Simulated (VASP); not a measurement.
A run of VASP 6.6.1 is set up as follows.

File INCAR:

```
SYSTEM = Ir
ALGO = Normal ; EDIFF = 1E-6
ENCUT = 560 ; GGA = CA
GGA_COMPAT = .FALSE. ; ISIF = 2
ISMEAR = 0 ; LASPH = .TRUE.
LCHARG = .FALSE. ; LREAL = .FALSE.
LWAVE = .FALSE. ; NBANDS = 24
NELM = 120 ; PREC = Accurate
SIGMA = 0.15
```

File KPOINTS:

```
k-points
0
G
  16 16 12
  0 0 0
```

POSCAR

```
Ir
1.0
    0.0000000000     -1.9054060557     -1.9054060557
    0.0000000000      1.9054060557     -1.9054060557
    3.8108121114      0.0000000000      0.0000000000
Ir
2
Direct
    0.5050382962      0.4949617038      0.4775375963
   -0.0050382962      0.0050382962      0.0224624037
```

Potentials or basis: VASP PAW LDA potentials, release 64 (Ir_sv_GW).

Launch:

```bash
$ cat potpaw_LDA.64/Ir_sv_GW/POTCAR > POTCAR
$ mpirun -np 1 vasp_std > vasp.out
```

(1) Estimate the pressure.

(2) Predict the largest force.

(3) Estimate the band gap on the k mesh.

## Answers

(1) 6.2 GPa.

(2) 2.526 eV/Å.

(3) zero (bands 17 and 18 overlap by 2.89 eV).

Caveat: the cell differs from its parent crystal (atoms displaced along several vibrational modes); the cell stands under pressure; spin-orbit coupling is left out, which moves the levels of the heavy elements; forces of over 1 eV/Å act on the atoms, so gaps and moduli don't describe the material at rest.

Cost: the LDA single point behind this (2 atoms in its input) took 6.6 min of wall time on one MPI rank of Intel Xeon Platinum 8259CL (Skylake/Cascade Lake). The host was shared, so the time is rough.
